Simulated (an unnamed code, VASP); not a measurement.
Ga2O3: VASP beside the unnamed code

```
Ga O
1.0
     2.55461    1.47490    4.48067
    -2.55461    1.47490    4.48067
     0.00000   -2.94981    4.48067
Ga O
4 6
Direct
  0.35540 0.35540 0.35540
  0.14460 0.14460 0.14460
  0.64460 0.64460 0.64460
  0.85540 0.85540 0.85540
  0.55363 0.94637 0.25000
  0.25000 0.55363 0.94637
  0.94637 0.25000 0.55363
  0.44637 0.05363 0.75000
  0.75000 0.44637 0.05363
  0.05363 0.75000 0.44637
```

Change from the starting cell: strain +0.025 along x and y, +0.000 along z, atoms carried along.

Alike in both runs: task single point; functional r2SCAN; k mesh 6 × 6 × 6; occupations gaussian, width 0.05 eV; no spin polarisation.

```csv
,VASP,unnamed code
version,VASP 6.6.1,unnamed code
potentials or method,"VASP PAW PBE potentials, release 64 (Ga_d, O)","scalar-relativistic, plane waves, PAW"
plane-wave cutoff (eV),520,500
valence electrons in the cell,88,88
```

|  | VASP | unnamed code | unnamed code less VASP |
| --- | --- | --- | --- |
| gap on the k mesh at the Fermi level (eV) | 2.96 | 2.96 | +0.006 |
| least direct gap on the mesh (eV) | 3.17 | 3.16 | -0.002 |
| pressure (GPa) | -9.4 | -10.8 | -1.45 |
| traceless stress, the component that is largest in VASP (GPa) | 5.11 | 5.39 | +0.280 |
| rms of the force components (eV/Å) | 0.041 | 0.047 | +0.0058 |

VASP's potentials were made for PBE, not for r2SCAN. Atom by atom the forces differ by 0.016 eV/Å (rms over components).

How long it took:

- unnamed code: 6.9 s of wall time on 2 threads of a virtual AMD Turin (Zen 5), started by `dft run input.yaml --threads 2 --pin off --max-ram 5120MiB --backend cpu --events-out ev --progress --plain --runs-dir out`.

Each run was timed once on a shared host, so it is rough. A run may also have computed things that aren't shown. The unnamed code was a development build. These times show the scale of the cost.
